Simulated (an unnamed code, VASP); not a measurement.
One calculation of ZnS, two programs

```xyz
4
Lattice="3.8054 0.0000 0.0000 -1.9027 3.2956 0.0000 0.0000 0.0000 6.2440" Properties=species:S:1:pos:R:3 pbc="T T T"
Zn    0.0000    2.1971    0.0333
Zn    1.9027    1.0985    3.1554
S     0.0000    2.1971    2.3706
S     1.9027    1.0985    5.4926
```

Alike in both runs: task single point; functional r2SCAN; k mesh 12 × 12 × 4; no spin polarisation.

|  | VASP | unnamed code |
| --- | --- | --- |
| version | VASP 6.6.1 | unnamed code |
| potentials or method | VASP PAW PBE potentials, release 64 (Zn, S) | plane waves, PAW |
| plane-wave cutoff (eV) | 520 | 500 |
| occupations | gaussian, width 0.01 eV | fixed |
| valence electrons in the cell | 36 | 36 |

The unnamed code gave:

* gap on the k mesh at the Fermi level (eV): 2.78
* pressure (GPa): 0.0
* rms of the force components (eV/Å): 0.002

**Question.** What did VASP give for the same quantities?

**Answer.** gap on the k mesh at the Fermi level (eV): 2.79; pressure (GPa): 0.1; rms of the force components (eV/Å): 0.003.

VASP's potentials were made for PBE, not for r2SCAN. Atom by atom the forces differ by 0.002 eV/Å (rms over components).

Run times:

|  | VASP | unnamed code |
| --- | --- | --- |
| wall time | not given | 7.2 s |
| run on | 1 core | 2 threads |
| processor | Intel Xeon Platinum 8488C (Sapphire Rapids) | not recorded |
| launch command | `mpirun -np 1 vasp_std > vasp.out` | `dft run input.yaml --threads 2 --pin off --max-ram 2211MiB --backend cpu --events-out ev --progress --plain --runs-dir out` |

Each run was timed once on a host shared with other jobs, which can slow it. A time includes anything else that the run computed. The unnamed code was a development build. These times show the scale of the cost.
